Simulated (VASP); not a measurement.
Bi: single point with LDA

The system is Bi.

```
Bi
1.0
     0.00000    3.36190    3.36190
     3.36190    0.00000    3.36190
     3.36190    3.36190    0.00000
Bi
2
Direct
  0.87500 0.87500 0.87500
  0.12500 0.12500 0.12500
```

This isn't the form of Bi at room conditions, which is rhombohedral.

| Item | Value |
| --- | --- |
| Program | VASP 6.6.1 |
| Task | single point |
| Functional | LDA |
| Potentials or basis | VASP PAW LDA potentials, release 64 (Bi_d) |
| Cutoff | 500 eV |
| k mesh | 11 × 11 × 11 |
| Occupations | fermi-dirac, width 0.08 eV |
| Spin | no spin polarisation |
| Dipole correction | no |
| Further INCAR settings | ALGO = Normal; EDIFF = 1e-06; NBANDS = 22 |

```json
{
  "Pressure": "8.2 GPa",
  "Band gap on the k mesh": "zero (bands 15 and 16 overlap by 1.03 eV)"
}
```

Levels at points of the mesh, in eV from the Fermi level:
```tsv
k point	band 12	band 13	band 14	band 15	band 16	band 17	band 18	band 19
(0.00, 0.00, 0.00)	-6.86	-1.49	-1.49	-1.49	0.89	0.89	0.89	3.22
```

It took 29 s on 1 thread of Intel Xeon 8481C, with other jobs on the host, peak memory 0.21 GiB.

Caveat: the cell stands under pressure; spin-orbit coupling is left out, which moves the levels of the heavy elements.
